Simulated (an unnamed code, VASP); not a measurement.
**One calculation of Al2GaN3, two programs**

```
Al N Ga
1.0
    -1.43529    1.43529    6.09857
     1.43529   -1.43529    6.09857
     1.43529    1.43529   -6.09857
Al N Ga
2 3 1
Direct
  0.83233 0.83233 0.00000
  0.16767 0.16767 0.00000
  0.66935 0.66935 0.00000
  0.00000 0.00000 0.00000
  0.33065 0.33065 0.00000
  0.50000 0.50000 0.00000
```

Alike in both runs: task single point; functional r2SCAN; k mesh 10 × 10 × 10; no spin polarisation.

|  | VASP | unnamed code |
| --- | --- | --- |
| version | VASP 6.6.1 | unnamed code |
| potentials or method | VASP PAW PBE potentials, release 64 (Al, N, Ga_d) | plane waves, PAW |
| plane-wave cutoff (eV) | 520 | 500 |
| occupations | gaussian, width 0.01 eV | fixed |
| valence electrons in the cell | 34 | 34 |

|  | VASP | unnamed code | unnamed code less VASP |
| --- | --- | --- | --- |
| gap on the k mesh at the Fermi level (eV) | 3.59 | 3.60 | +0.014 |
| pressure (GPa) | 8.8 | 8.6 | -0.12 |
| rms of the force components (eV/Å) | 0.014 | 0.006 | -0.0074 |

VASP's potentials were made for PBE, not for r2SCAN.

Time and hardware:

- unnamed code: 9.1 s of wall time on 2 threads of an Arm Neoverse V2, started by `dft run input.yaml --threads 2 --pin off --max-ram 3686MiB --backend cpu --events-out ev --progress --plain --runs-dir out`.

Each run was timed once on a shared host, so it is rough. A run may also have computed things that aren't shown. The unnamed code was a development build.
